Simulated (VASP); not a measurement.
# ThAs (P4_2/mmc) in VASP: further runs, part 2 of 2

VASP 6.6.1.

### 3 Single point, LDA (33.44 Å³/atom)

INCAR reads:

```
SYSTEM = ThAs
PREC = Accurate
ENCUT = 520
EDIFF = 1E-7
ISMEAR = 0
SIGMA = 0.05
LREAL = .FALSE.
LASPH = .TRUE.
NELM = 100
ALGO = Normal
ISIF = 2
LWAVE = .FALSE.
LCHARG = .TRUE.
LELF = .TRUE.
LVHAR = .TRUE.
NBANDS = 25
```

KPOINTS reads:

```
regular mesh
0
G
  8 8 4
  0 0 0
```

POSCAR reads:

```
ThAs
1.0
    4.1762945168      0.0000000000      0.0000000000
    0.0000000000      4.1762945168      0.0000000000
    0.0000000000      0.0000000000      7.6689265902
Th As
2 2
Direct
    0.0000000000      0.5000000000      0.0000000000
    0.5000000000      0.0000000000      0.5000000000
    0.0000000000      0.0000000000      0.2500000000
    0.0000000000      0.0000000000      0.7500000000
```

Potentials or basis: VASP PAW LDA potentials, release 64 (Th, As).

The run is started by

```sh
> cat potpaw_LDA.64/Th/POTCAR potpaw_LDA.64/As/POTCAR > POTCAR
> mpirun -np 1 vasp_std > vasp.out
```

OUTCAR:

```text
SYSTEM = ThAs
   PREC = Accurate
   ENCUT = 520
   EDIFF = 1E-7
   ISMEAR = 0
   LREAL = .FALSE.
   LASPH = .TRUE.
   NELM = 100
   ISIF = 2

 ion  position               nearest neighbor table
   1  0.000  0.500  0.000-   3 2.83   4 2.83   3 2.83   4 2.83
   2  0.500  0.000  0.500-   3 2.83   4 2.83   3 2.83   4 2.83
   3  0.000  0.000  0.250-   1 2.83   2 2.83   1 2.83   2 2.83
   4  0.000  0.000  0.750-   1 2.83   2 2.83   1 2.83   2 2.83

  LATTYP: Found a simple tetragonal cell.
 ALAT       =     4.1762945168
 C/A-ratio  =     1.8362992742

  Lattice vectors:

 A1 = (   4.1762945168,   0.0000000000,   0.0000000000)
 A2 = (   0.0000000000,   4.1762945168,   0.0000000000)
 A3 = (   0.0000000000,   0.0000000000,   7.6689265902)

Analysis of symmetry for initial positions (statically):
=====================================================================
 Subroutine PRICEL returns:
 Original cell was already a primitive cell.

 Routine SETGRP: Setting up the symmetry group for a
 simple tetragonal supercell.

 Subroutine GETGRP returns: Found 16 space group operations
 (whereof  8 operations were pure point group operations)
 out of a pool of 16 trial point group operations.

[... 170 lines left out ...]

 val. band max:        4.7536269046   @ k =   0.1250   0.1250   0.0000
 cond. band min:       4.7779551364   @ k =   0.2500   0.1250   0.5000
 fundamental gap:      0.0243282318
 Fermi energy:         4.7574858766

 k-point     1 :       0.0000    0.0000    0.0000
  band No.  band energies     occupation
      1     -35.2458      2.00000
      2     -35.2381      2.00000
      3     -13.7390      2.00000
      4     -13.2822      2.00000
      5     -13.1859      2.00000
      6     -13.1859      2.00000
[... 661 lines left out ...]
     24       6.1909      0.00000
     25       6.3920      0.00000

 [... further k-points ...]

------------------------ aborting loop because EDIFF is reached ----------------------------------------

  FORCE on cell =-STRESS in cart. coord.  units (eV):
  Direction    XX          YY          ZZ          XY          YZ          ZX
  --------------------------------------------------------------------------------------
  -------------------------------------------------------------------------------------
  Total        0.1477574      0.1477574      0.1428963      0.0000000      0.0000000      0.0000000
  in kB        1.7698762      1.7698762      1.7116497      0.0000000      0.0000000      0.0000000
  external PRESSURE =       1.7504674 kB  Pullay stress =       0.0000000 kB

 VOLUME and BASIS-vectors are now :
 -----------------------------------------------------------------------------
  energy-cutoff  :      520.00
  volume of cell :      133.76
      direct lattice vectors                 reciprocal lattice vectors
     4.176294517  0.000000000  0.000000000     0.239446714  0.000000000  0.000000000
     0.000000000  4.176294517  0.000000000     0.000000000  0.239446714  0.000000000
     0.000000000  0.000000000  7.668926590     0.000000000  0.000000000  0.130396345

 POSITION                                       TOTAL-FORCE (eV/Angst)
 -----------------------------------------------------------------------------------
      0.00000      2.08815      0.00000         0.000000      0.000000      0.000000
      2.08815      0.00000      3.83446         0.000000      0.000000      0.000000
      0.00000      0.00000      1.91723         0.000000      0.000000     -0.000000
      0.00000      0.00000      5.75169         0.000000      0.000000     -0.000000
 -----------------------------------------------------------------------------------
    total drift:                                0.000000      0.000000     -0.000000

  FREE ENERGIE OF THE ION-ELECTRON SYSTEM (eV)
  ---------------------------------------------------
  free  energy   TOTEN  =       -28.8190667264 eV

  energy  without entropy=      -28.8154232700  energy(sigma->0) =      -28.81724500
```

OSZICAR:

```text
N       E                     dE             d eps       ncg     rms          rms(c)
DAV:   1     0.321058401915E+03    0.32106E+03   -0.13748E+04  2250   0.119E+03
DAV:   2     0.172881072282E+02   -0.30377E+03   -0.29695E+03  2866   0.286E+02
DAV:   3    -0.289027712136E+02   -0.46191E+02   -0.45291E+02  3433   0.104E+02
DAV:   4    -0.321891131419E+02   -0.32863E+01   -0.32735E+01  3828   0.237E+01
DAV:   5    -0.322839559577E+02   -0.94843E-01   -0.94781E-01  3452   0.416E+00    0.428E+01
DAV:   6    -0.289370094133E+02    0.33469E+01   -0.10676E+01  3101   0.130E+01    0.261E+01
DAV:   7    -0.290307875889E+02   -0.93778E-01   -0.67685E+00  3684   0.109E+01    0.125E+01
DAV:   8    -0.288353699151E+02    0.19542E+00   -0.14501E+00  3306   0.495E+00    0.448E+00
DAV:   9    -0.288422485170E+02   -0.68786E-02   -0.48828E-02  3220   0.115E+00    0.173E+00
DAV:  10    -0.288182392777E+02    0.24009E-01   -0.14553E-01  3346   0.170E+00    0.130E+00
DAV:  11    -0.288191201413E+02   -0.88086E-03   -0.99621E-03  4020   0.474E-01    0.421E-01
DAV:  12    -0.288190649794E+02    0.55162E-04   -0.36374E-04  3179   0.123E-01    0.368E-02
DAV:  13    -0.288190700053E+02   -0.50259E-05   -0.57657E-05  4092   0.381E-02    0.121E-01
DAV:  14    -0.288190668160E+02    0.31893E-05   -0.10416E-05  3404   0.207E-02    0.292E-02
DAV:  15    -0.288190667276E+02    0.88389E-07   -0.16634E-06  4164   0.618E-03    0.146E-03
DAV:  16    -0.288190667264E+02    0.12096E-08   -0.76527E-08  2332   0.174E-03
   1 F= -.28819067E+02 E0= -.28817245E+02  d E =-.364346E-02
```

stdout:

```text
POSCAR found type information on POSCAR ThAs
 POSCAR found :  2 types and       4 ions
 scaLAPACK will be used
 LDA part: xc-table for (Slater(with rela. corr.)+CA(PZ))
 , standard interpolation
 POSCAR, INCAR and KPOINTS ok, starting setup
 FFT: planning ... GRIDC
 FFT: planning ... GRID_SOFT
 FFT: planning ... GRID
 WAVECAR not read
 entering main loop
```

Wall time 1.8 min (1 thread of AMD EPYC 9R45 (Zen 5), shared host); peak memory 0.27 GiB.

What came out:

- Free energy: -28.8191 eV
- Pressure: 0.2 GPa
- Band gap on the k mesh: zero (bands 17 and 18 overlap by 1.57 eV)

Caveat: spin-orbit coupling is left out, which moves the levels of the heavy elements.

### 4 Relaxation of shape and atoms at fixed volume, LDA (33.44 Å³/atom)

INCAR reads:

```
SYSTEM = ThAs
ALGO     = Normal         ! electronic algorithm
EDIFF    = 1E-7           ! SCF threshold, eV
EDIFFG   = -0.01          ! ionic threshold
ENCUT    = 600            ! plane-wave cutoff, eV
IBRION   = 2              ! ionic algorithm
ISIF     = 4              ! what is computed and relaxed
ISMEAR   = 0              ! smearing method
LASPH    = .TRUE.         ! aspherical terms in the spheres
LCHARG   = .FALSE.        ! write CHGCAR
LREAL    = .FALSE.        ! projectors in reciprocal space
LWAVE    = .FALSE.        ! write WAVECAR
NELM     = 100            ! most SCF steps
NSW      = 60             ! ionic steps
PREC     = Accurate       ! precision mode
SIGMA    = 0.05           ! smearing width, eV
```

KPOINTS reads:

```
k-points
0
G
  8 8 4
  0 0 0
```

POSCAR reads:

```
ThAs
1.0
    4.1630949646      0.0000000000      0.0000000000
    0.0000000000      4.1630949646      0.0000000000
    0.0000000000      0.0000000000      7.7176340410
Th As
2 2
Direct
    0.0000000000      0.5000000000      0.0000000000
    0.5000000000      0.0000000000      0.5000000000
    0.0000000000      0.0000000000      0.2500000000
    0.0000000000      0.0000000000      0.7500000000
```

The run is started by

```sh
> cat potpaw_LDA.64/Th/POTCAR potpaw_LDA.64/As/POTCAR > POTCAR
> mpirun -np 1 vasp_std > vasp.out
```

It took 3.3 min on 1 thread of Intel Xeon Platinum 8488C (Sapphire Rapids), shared host; peak memory 0.36 GiB.

It converged, with:

```
Free energy               : -28.8192 eV
Energy gained by relaxing : 0.2 meV/atom
Ionic steps               : 3
Pressure after relaxing   : 0.2 GPa
Band gap on the k mesh    : zero (bands 17 and 18 overlap by 1.57 eV)
```

The path:
```csv
step,energy change (eV),largest force (eV/Å),pressure (GPa),volume (Å³)
1,0.0000,0.0000,0.02,133.76
2,-0.0004,0.0000,0.07,133.76
3,-0.0007,0.0000,0.16,133.76
```

Final structure:
```
Th As
1.0
     4.17483    0.00000    0.00000
     0.00000    4.17483    0.00000
     0.00000    0.00000    7.67429
Th As
2 2
Direct
  0.00000 0.50000 0.00000
  0.50000 0.00000 0.50000
  0.00000 0.00000 0.25000
  0.00000 0.00000 0.75000
```

Levels at points of the mesh, in eV from the Fermi level:
```
           k point  band 15  band 16  band 17  band 18  band 19  band 20
(0.00, 0.00, 0.00)    -1.35    -1.20    -1.20    -1.01    -0.25     0.86
(0.50, 0.00, 0.00)    -1.92    -1.55    -0.71     0.56     1.07     1.09
(0.50, 0.50, 0.00)    -1.66    -1.25    -1.01     0.60     0.60     1.04
(0.00, 0.00, 0.50)    -1.42    -1.42    -1.39    -1.39     0.40     0.40
(0.50, 0.00, 0.50)    -1.43    -1.05    -0.66     0.96     1.00     1.12
(0.50, 0.50, 0.50)    -1.87    -1.87    -0.25    -0.25     1.27     1.27
```

Caveat: spin-orbit coupling is left out, which moves the levels of the heavy elements.

The gap in the log of VASP goes by the Fermi energy; the results here count the filled bands.